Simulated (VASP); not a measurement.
Set up this calculation in VASP 6.6.1, as the native input.

| Quantity | Value |
| --- | --- |
| Task | single point |
| Functional | LDA |
| Potentials or basis | VASP PAW LDA potentials, release 64 (Cd, Se) |
| Cutoff | 500 eV |
| k mesh | 6 × 6 × 6 |
| Occupations | gaussian, width 0.1 eV |
| Spin | no spin polarisation |
| Dipole correction | no |
| Further INCAR settings | ALGO = Normal; EDIFF = 1e-06; NBANDS = 16 |

The structure of CdSe lies in POSCAR:

```
CdSe
1.0
    0.0000000000      3.0702712000      3.0702712000
    3.0702712000      0.0000000000      3.0702712000
    3.0702712000      3.0702712000      0.0000000000
Cd Se
1 1
Direct
    0.0000000000      0.0000000000      0.0000000000
    0.2500000000      0.2500000000      0.2500000000
```

One way to write it, as run:

INCAR

```
PREC = Accurate
ENCUT = 500
EDIFF = 1E-6
ISMEAR = 0
SIGMA = 0.1
LREAL = F
LASPH = T
NELM = 120
ALGO = Normal
ISIF = 2
LWAVE = F
LCHARG = F
GGA = CA
NBANDS = 16
GGA_COMPAT = F
```

KPOINTS

```
Automatic mesh
0
Gamma
  6 6 6
```

Potentials or basis: VASP PAW LDA potentials, release 64 (Cd, Se).

Command:

```sh
$ cat potpaw_LDA.64/Cd/POTCAR potpaw_LDA.64/Se/POTCAR > POTCAR
$ mpirun -np 1 vasp_std > vasp.out
```

Results of the run:

| Quantity | Value |
| --- | --- |
| Pressure | -2.9 GPa |
| Band gap on the k mesh | 0.30 eV |

Caveat: semilocal functionals underestimate gaps, and a narrow one can read as zero.

It took 8.4 s on 1 thread of Intel Xeon 8481C (shared host), peak memory 0.15 GiB.
